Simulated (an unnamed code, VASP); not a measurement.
One calculation of ScGaTe3, two programs

```
Sc Ga Te
1.0
     3.38558    1.95467    3.38274
    -3.38558    1.95467    3.38274
     0.00000   -3.90933    3.38274
Sc Ga Te
1 1 3
Direct
  0.00000 0.00000 0.00000
  0.50000 0.50000 0.50000
  0.00000 0.00000 0.50000
  0.50000 0.00000 0.00000
  0.00000 0.50000 0.00000
```

Alike in both runs: task relaxation of cell and atoms; functional PBE; k mesh 3 × 3 × 3; occupations gaussian, width 0.1 eV; no spin polarisation.

```csv
,VASP,unnamed code
version,VASP 6.6.1,unnamed code
potentials or method,"VASP PAW PBE potentials, release 64 (Sc_sv, Ga_d, Te), cutoff 600 eV","scalar-relativistic, plane waves, PAW"
valence electrons in the cell,42,72
```

```csv
,VASP,unnamed code,unnamed code less VASP
"gap on the k mesh at the Fermi level, each at its own relaxed structure (eV)",none,none,-
relaxed volume (Å³/atom),33.97,33.97,0.000
relaxed cell length with the largest relative difference (Å),5.679,5.676,-0.0034
```

A gap of «none» marks a metal or a gap that the smearing closes. VASP's potentials hold 42 valence electrons a cell and the unnamed code's 72, so a difference there can come from the potentials and not from the codes.

The k mesh is coarse, so the values compare programs but aren't converged. Spin-orbit coupling is off throughout. Noted on VASP's run: the volume moved by over 15 %.

Cost of the runs:

|  | VASP | unnamed code |
| --- | --- | --- |
| wall time | not given | 56 s |
| run on | 1 core | 1 thread |
| processor | AMD EPYC 9R45 (Zen 5) | Intel Xeon at 2.5 GHz (Skylake/Cascade Lake) |
| launch command | `mpirun -np 1 vasp_std > vasp.out` | `dft run input.yaml --threads 1 --pin off --max-ram 2560MiB --backend cpu --events-out ev --progress --plain --runs-dir out` |

Each run was timed once on a host shared with other jobs, which can slow it. The unnamed code's time covers its whole relaxation, of 8 steps. The unnamed code was a development build.
